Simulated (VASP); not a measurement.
# Al16H in VASP: single point with PBEsol

Aim: the single point of Al16H with PBEsol.

All numbers are computed with VASP 6.6.1; they aren't measurements. Logs are shortened: lines on timing, memory, paths and dates and some standing lists are left out, and cuts for length are marked.

### 1 The cell of the first run

The cell holds a slab with vacuum, 17 atoms: a = 5.728 Å, b = 5.728 Å, c = 18.015 Å, α = 90.00°, β = 90.00°, γ = 60.00°.

### 2 Single point, PBEsol

INCAR

```
SYSTEM = Al16H
ALGO     = Normal         ! electronic algorithm
EDIFF    = 1E-6           ! SCF threshold, eV
ENCUT    = 400            ! plane-wave cutoff, eV
GGA      = PS             ! functional
GGA_COMPAT= .False.      
ISIF     = 2              ! what is computed and relaxed
ISMEAR   = -1             ! smearing method
LASPH    = .True.         ! aspherical terms in the spheres
LCHARG   = .True.         ! write CHGCAR
LELF     = .True.         ! ELF
LREAL    = .False.        ! projectors in reciprocal space
LVHAR    = .True.       
LWAVE    = .False.        ! write WAVECAR
NBANDS   = 38             ! bands
NELM     = 120            ! most SCF steps
NELMDL   = -8           
PREC     = Accurate       ! precision mode
SIGMA    = 0.05           ! smearing width, eV
```

KPOINTS

```
k-points
0
Gamma
  3 3 1
  0 0 0
```

POSCAR

```
Al16H
1.0
    5.7275650000      0.0000000000      0.0000000000
    2.8637820000      4.9602170000      0.0000000000
    0.0000000000      0.0000000000     18.0148060000
Al H
16 1
Direct
    0.0000000000      0.0000000000      0.0555098956
    0.5000030554      0.0000000000      0.0555098956
    0.0000024282      0.4999982864      0.0555098956
    0.5000054836      0.4999982864      0.0555098956
    0.1266905439      0.1464048851      0.1807679750
    0.6804073901      0.1140877506      0.1855640299
    0.1746650801      0.6092273786      0.1831993084
    0.6488726782      0.6487014580      0.1834935108
   -0.1650385528      0.3194618300      0.3200478540
    0.3191019097      0.3086558511      0.3248605619
   -0.1548406460      0.7962756468      0.3252269272
    0.2820765375      0.8478258108      0.3150686163
    0.0240374572     -0.0395547211      0.4917621650
    0.4839666699     -0.0274987969      0.4418698708
   -0.0038923424      0.5090099889      0.4597773631
    0.5332426891      0.4441741158      0.4501852532
    0.0828713813     -0.0114712723      0.5858902949
```

Potentials or basis: VASP PAW PBE potentials, release 64 (Al, H).

Launch:

```bash
$ cat potpaw_PBE.64/Al/POTCAR potpaw_PBE.64/H/POTCAR > POTCAR
$ mpirun -np 1 vasp_std > vasp.out
```

OUTCAR:

```text
SYSTEM = Al16H
   EDIFF = 1E-6
   ENCUT = 400
   GGA = PS
   ISIF = 2
   ISMEAR = -1
   LASPH = .True.
   LREAL = .False.
   NELM = 120
   NELMDL = -8
   PREC = Accurate

 ion  position               nearest neighbor table
   1  0.000  0.000  0.056-   5 2.63   6 2.84   4 2.86   2 2.86   3 2.86   3 2.86   2 2.86   4 2.86
                             7 3.01
   2  0.500  0.000  0.056-   6 2.77   1 2.86   3 2.86   4 2.86   4 2.86   3 2.86   1 2.86   8 2.89
                             5 2.93
   3  0.000  0.500  0.056-   7 2.70   4 2.86   2 2.86   1 2.86   1 2.86   2 2.86   4 2.86   5 2.87
                             8 2.89
   4  0.500  0.500  0.056-   8 2.74   7 2.83   1 2.86   3 2.86   2 2.86   2 2.86   3 2.86   1 2.86
                             6 3.03
   5  0.127  0.146  0.181-   1 2.63   6 2.65   7 2.80   8 2.81  12 2.84   3 2.87   9 2.90   8 2.92
                             2 2.93   7 2.95   6 3.08  10 3.14
   6  0.680  0.114  0.186-   5 2.65   8 2.76   2 2.77   1 2.84   7 2.86   7 2.87  11 2.97   8 2.98
                             9 3.01   4 3.03   5 3.08  10 3.08
   7  0.175  0.609  0.183-   3 2.70   5 2.80   4 2.83   8 2.84   6 2.86   6 2.87   8 2.91   5 2.95
                            12 2.95  10 2.96   1 3.01  11 3.04
   8  0.649  0.649  0.183-   4 2.74   6 2.76   5 2.81   7 2.84   3 2.89   2 2.89   7 2.91   5 2.92
                             9 2.96   6 2.98  12 2.99  11 3.07
   9  0.835  0.319  0.320-  12 2.64  10 2.74  11 2.76  16 2.79   5 2.90   8 2.96  11 2.97  10 2.99
                             6 3.01  15 3.06  12 3.10
  10  0.319  0.309  0.325-  14 2.69   9 2.74  11 2.75  12 2.76  16 2.86  15 2.92   7 2.96  11 2.97
                             9 2.99  12 2.99   6 3.08   5 3.14
  11  0.845  0.796  0.325-  12 2.67  10 2.75  14 2.76   9 2.76  15 2.81   6 2.97   9 2.97  10 2.97
                             7 3.04   8 3.07  12 3.09
  12  0.282  0.848  0.315-   9 2.64  11 2.67  10 2.76  14 2.81   5 2.84   7 2.95   8 2.99  10 2.99
                            11 3.09   9 3.10  16 3.16
  13  0.024  0.960  0.492-  17 1.75  15 2.73  14 2.82  16 2.89  16 3.03  15 3.12  14 3.19
  14  0.484  0.973  0.442-  10 2.69  11 2.76  12 2.81  13 2.82  15 2.82  16 2.86  16 2.90  15 2.96
                            13 3.19
  15  0.996  0.509  0.460-  13 2.73  11 2.81  14 2.82  16 2.86  16 2.91  10 2.92  14 2.96   9 3.06
                            13 3.12
  16  0.533  0.444  0.450-   9 2.79  10 2.86  14 2.86  15 2.86  13 2.89  14 2.90  15 2.91  13 3.03
                            12 3.16
  17  0.083  0.989  0.586-  13 1.75

  LATTYP: Found a hexagonal cell.
 ALAT       =     5.7275649303
 C/A-ratio  =     3.1452818465

  Lattice vectors:

 A1 = (  -2.8637820000,  -4.9602170000,   0.0000000000)
 A2 = (   5.7275650000,   0.0000000000,   0.0000000000)
 A3 = (   0.0000000000,   0.0000000000,  18.0148060000)

Analysis of symmetry for initial positions (statically):
=====================================================================
 Subroutine PRICEL returns:
 Original cell was already a primitive cell.

 Routine SETGRP: Setting up the symmetry group for a
 hexagonal supercell.

 Subroutine GETGRP returns: Found  1 space group operations
 (whereof  1 operations were pure point group operations)
 out of a pool of 24 trial point group operations.

The static configuration has the point symmetry C_1 .

Analysis of symmetry for dynamics (positions and initial velocities):
=====================================================================
 Subroutine PRICEL returns:
 Original cell was already a primitive cell.

 Routine SETGRP: Setting up the symmetry group for a
 hexagonal supercell.

 Subroutine GETGRP returns: Found  1 space group operations
 (whereof  1 operations were pure point group operations)
 out of a pool of 24 trial point group operations.

The dynamic configuration has the point symmetry C_1 .

 Subroutine INISYM returns: Found  1 space group operations
 (whereof  1 operations are pure point group operations),
 and found     1 'primitive' translations

----------------------------------------------------------------------------------------

                                     Primitive cell

  volume of cell :     511.8000

  direct lattice vectors                    reciprocal lattice vectors
     5.727565000  0.000000000  0.000000000     0.174594265 -0.100802024  0.000000000
     2.863782000  4.960217000  0.000000000     0.000000000  0.201604083  0.000000000
     0.000000000  0.000000000 18.014806000     0.000000000  0.000000000  0.055509896

[... 43 lines left out ...]

 KPOINTS: k-points

Automatic generation of k-mesh.
 Grid dimensions read from file:
 generate k-points for:    3    3    1

 Generating k-lattice:

  Cartesian coordinates                     Fractional coordinates (reciprocal lattice)
     0.058198088 -0.033600675  0.000000000     0.333333333  0.000000000  0.000000000
     0.000000000  0.067201361  0.000000000     0.000000000  0.333333333  0.000000000
     0.000000000  0.000000000  0.055509896     0.000000000  0.000000000  1.000000000

  Length of vectors
     0.067201360  0.067201361  0.055509896

  Shift w.r.t. Gamma in fractional coordinates (k-lattice)
     0.000000000  0.000000000  0.000000000

 Subroutine IBZKPT returns following result:
 ===========================================

 Found      5 irreducible k-points:

 Following reciprocal coordinates:
            Coordinates               Weight
  0.000000  0.000000  0.000000      1.000000
  0.333333  0.000000  0.000000      2.000000
  0.333333  0.333333  0.000000      2.000000
  0.000000  0.333333  0.000000      2.000000
 -0.333333  0.333333  0.000000      2.000000
   k-points           NKPTS =      5   k-points in BZ     NKDIM =      5   number of bands    NBANDS=     38
   number of dos      NEDOS =    301   number of ions     NIONS =     17
   total plane-waves  NPLWV = 192000
   dimension x,y,z NGX =    40 NGY =   40 NGZ =  120
   dimension x,y,z NGXF=    80 NGYF=   80 NGZF=  240
   ions per type =              16   1
   NGX,Y,Z   is equivalent  to a cutoff of  11.61, 11.61, 11.07 a.u.
   NGXF,Y,Z  is equivalent  to a cutoff of  23.22, 23.22, 22.15 a.u.
 SYSTEM =  Al16H
   PREC   = accura    normal or accurate (medium, high low for compatibility)
   ISTART =      0    job   : 0-new  1-cont  2-samecut
   ICHARG =      2    charge: 1-file 2-atom 10-const
   ISPIN  =      1    spin polarized calculation?
   LNONCOLLINEAR =      F non collinear calculations
   LSORBIT =      F    spin-orbit coupling
   LASPH  =      T    aspherical Exc in radial PAW
   ENCUT  =  400.0 eV  29.40 Ry    5.42 a.u.   9.34  9.34 29.38*2*pi/ulx,y,z
   NELM   =    120;   NELMIN=  2; NELMDL= -8     # of ELM steps
   EDIFF  = 0.1E-05   stopping-criterion for ELM
   LREAL  =      F    real-space projection
   EDIFFG = 0.1E-04   stopping-criterion for IOM
   NSW    =      0    number of steps for IOM
   IBRION =     -1    ionic relax: 0-MD 1-quasi-New 2-CG
   NFREE  =      0    steps in history (QN), initial steepest desc. (CG)
   ISIF   =      2    stress and relaxation
   ISYM   =      2    0-nonsym 1-usesym 2-fastsym
   POTIM  = 0.5000    time-step for ionic-motion
   TEBEG  =    0.0;   TEEND  =   0.0 temperature during run
   PSTRESS=    0.0 pullay stress
   NELECT =      49.0000    total number of electrons
   NUPDOWN=      -1.0000    fix difference up-down
   EMIN   =  10.00;   EMAX   =-10.00  energy-range for DOS
   EFERMI =   0.00;   METHOD = LEGACY
   ISMEAR =    -1;   SIGMA  =   0.05  broadening in eV -4-tet -1-fermi 0-gaus
   EFERMI_NEDOS =   21; number of points for ismear=-14 and -15
   IALGO  =     38    algorithm
   IMIX   =      4    mixing-type and parameters
     AMIX     =   0.40;   BMIX     =  1.00
     AMIX_MAG =   1.60;   BMIX_MAG =  1.00
  volume/ion in A,a.u.               =      30.11       203.16
  Fermi-wavevector in a.u.,A,eV,Ry     =   0.748928  1.415269  7.631415  0.560893
  Thomas-Fermi vector in A             =   1.845330
   LORBIT       =      0    0 simple, 1 ext, 2 COOP (PROOUT), +10 PAW based schemes
   GGA     = PS    functional components
   LHFCALC =     F    Hartree Fock is set to
   AEXX    =    0.0000 exact exchange contribution
   IVDW    =     0    specifies the selected vdW correction
   LEPSILON=     F    determine dielectric tensor
   LRPA    =     F    only Hartree local field effects (RPA)
 non-spin polarized calculation
  energy-cutoff  :      400.00
  volume of cell :      511.80
 maximum number of plane-waves:      9347
 NGX is ok and might be reduce to    40

 number of electron      49.0000001 magnetization

 Free energy of the ion-electron system (eV)
  ---------------------------------------------------
  ext. energy  EPLUGINS =         0.00000000
  ---------------------------------------------------
  free energy    TOTEN  =       -64.66397853 eV

  energy without entropy =      -64.63724585  energy(sigma->0) =      -64.65061219

 E-fermi :   2.1059     XC(G=0):  -6.4837

 val. band max:        2.0823092140   @ k =   0.0000   0.0000   0.0000
 cond. band min:       2.2349820000   @ k =   0.0000   0.0000   0.0000
 fundamental gap:      0.1526727860
 Fermi energy:         2.1058688227

 k-point     1 :       0.0000    0.0000    0.0000
  band No.  band energies     occupation
      1      -8.4220      2.00000
      2      -7.4782      2.00000
      3      -5.8561      2.00000
      4      -4.0165      2.00000
      5      -2.7892      2.00000
      6      -2.6726      2.00000
[... 184 lines left out ...]
     35       5.1597      0.00000
     36       5.1963      0.00000
 [bands above 36 left out]

------------------------ aborting loop because EDIFF is reached ----------------------------------------

  FORCE on cell =-STRESS in cart. coord.  units (eV):
  Direction    XX          YY          ZZ          XY          YZ          ZX
  --------------------------------------------------------------------------------------
  -------------------------------------------------------------------------------------
  Total       -6.0176298     -7.4800892     -7.3849361      0.4861620      0.3553676      0.1980598
  in kB      -18.8380418    -23.4162349    -23.1183604      1.5219181      1.1124695      0.6200213
  external PRESSURE =     -21.7908790 kB  Pullay stress =       0.0000000 kB

 VOLUME and BASIS-vectors are now :
 -----------------------------------------------------------------------------
  energy-cutoff  :      400.00
  volume of cell :      511.80
      direct lattice vectors                 reciprocal lattice vectors
     5.727565000  0.000000000  0.000000000     0.174594265 -0.100802024  0.000000000
     2.863782000  4.960217000  0.000000000     0.000000000  0.201604083  0.000000000
     0.000000000  0.000000000 18.014806000     0.000000000  0.000000000  0.055509896

 POSITION                                       TOTAL-FORCE (eV/Angst)
 -----------------------------------------------------------------------------------
      0.00000      0.00000      1.00000        -0.151131     -0.199756     -0.220576
      2.86380      0.00000      1.00000        -0.159817      0.017161      0.138701
      1.43190      2.48010      1.00000        -0.124995     -0.069417     -0.034884
      4.29570      2.48010      1.00000        -0.091155     -0.109088      0.060145
      1.14490      0.72620      3.25650         0.665167     -0.148337      0.407783
      4.22380      0.56590      3.34290        -0.247154      0.218865      0.321276
[... 9 lines left out ...]
      4.32620      2.20320      8.11000        -0.129175      0.159002     -0.227963
      3.30558      4.90332     10.55470        -0.345109     -0.088270     -1.034673
 -----------------------------------------------------------------------------------
    total drift:                               -0.000029     -0.000017     -0.000323

  FREE ENERGIE OF THE ION-ELECTRON SYSTEM (eV)
  ---------------------------------------------------
  free  energy   TOTEN  =       -64.6639785294 eV

  energy  without entropy=      -64.6372458493  energy(sigma->0) =      -64.65061219
```

Run time: 2.8 min. Hardware: 1 thread of Intel Xeon 8481C, shared host; peak memory 0.46 GiB.

Results:

```
Free energy            : -64.6640 eV
Largest force          : 1.094 eV/Å
Band gap on the k mesh : zero (an odd number of electrons rules out a gap without spin polarisation)
```

Forces on the atoms (eV/Å):
```
Al  -0.151 -0.200 -0.221
Al  -0.160  0.017  0.139
Al  -0.125 -0.069 -0.035
Al  -0.091 -0.109  0.060
Al   0.665 -0.148  0.408
Al  -0.247  0.219  0.321
Al   0.133  0.351  0.402
Al   0.027  0.043  0.404
Al  -0.604  0.138 -0.069
Al   0.530  0.266 -0.407
Al  -0.199  0.444 -0.348
Al   0.317 -0.822  0.014
Al   0.329  0.317  0.657
Al   0.110  0.011  0.251
Al  -0.060 -0.528 -0.315
Al  -0.129  0.159 -0.228
H   -0.345 -0.088 -1.035
```

Caveat: the k points lie up to 0.42 Å⁻¹ apart, too coarse for converged energies and pressures of a metal; there is no dipole correction, which matters where the two faces differ; the PAW data sets were made with another functional, which shifts forces and pressure a little.

The gap in the log of VASP goes by the Fermi energy; the results here count the filled bands.